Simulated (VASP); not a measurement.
Set up this calculation in VASP 6.6.1, as the native input.

```yaml
Task: single point
Functional: PBE
Potentials_or_basis: VASP PAW PBE potentials, release 64 (Ba_sv)
Cutoff: 520 eV
k_mesh: 7 × 7 × 7
Occupations: fermi-dirac, width 0.05 eV
Spin: no spin polarisation
Dipole_correction: no
Further_INCAR_settings: ALGO = Normal; EDIFF = 1e-07; NBANDS = 11
```

The structure of Ba lies in POSCAR:

```
Ba
1.0
    0.0000000000      3.1873067752      3.1873067752
    3.1873067752      0.0000000000      3.1873067752
    3.1873067752      3.1873067752      0.0000000000
Ba
1
Direct
    0.0000000000      0.0000000000      0.0000000000
```

This isn't the form of Ba at room conditions, which is bcc.

These files were run (other wordings do the same):

INCAR

```
  PREC = Accurate
  ENCUT = 520
  EDIFF = 1E-7
  ISMEAR = -1
  SIGMA = 0.05
  LREAL = False
  LASPH = True
  NELM = 80
  ALGO = Normal
  ISIF = 2
  LWAVE = False
  LCHARG = True
  GGA = PE
  LELF = True
  LVHAR = True
  NBANDS = 11
```

KPOINTS

```
regular mesh
0
Gamma
  7 7 7
```

Potentials or basis: VASP PAW PBE potentials, release 64 (Ba_sv).

Run with:

```sh
$ cat potpaw_PBE.64/Ba_sv/POTCAR > POTCAR
$ mpirun -np 1 vasp_std > vasp.out
```

Results of the run:

| Item | Value |
| --- | --- |
| Pressure | 0.0 GPa |
| Band gap on the k mesh | zero (bands 5 and 6 overlap by 0.05 eV) |

Caveat: spin-orbit coupling is left out, which moves the levels of the heavy elements.

Run time: 8.7 s on 1 thread of Intel(R) Xeon(R) 6975P-C (Granite Rapids) (shared host), peak memory 0.19 GiB.
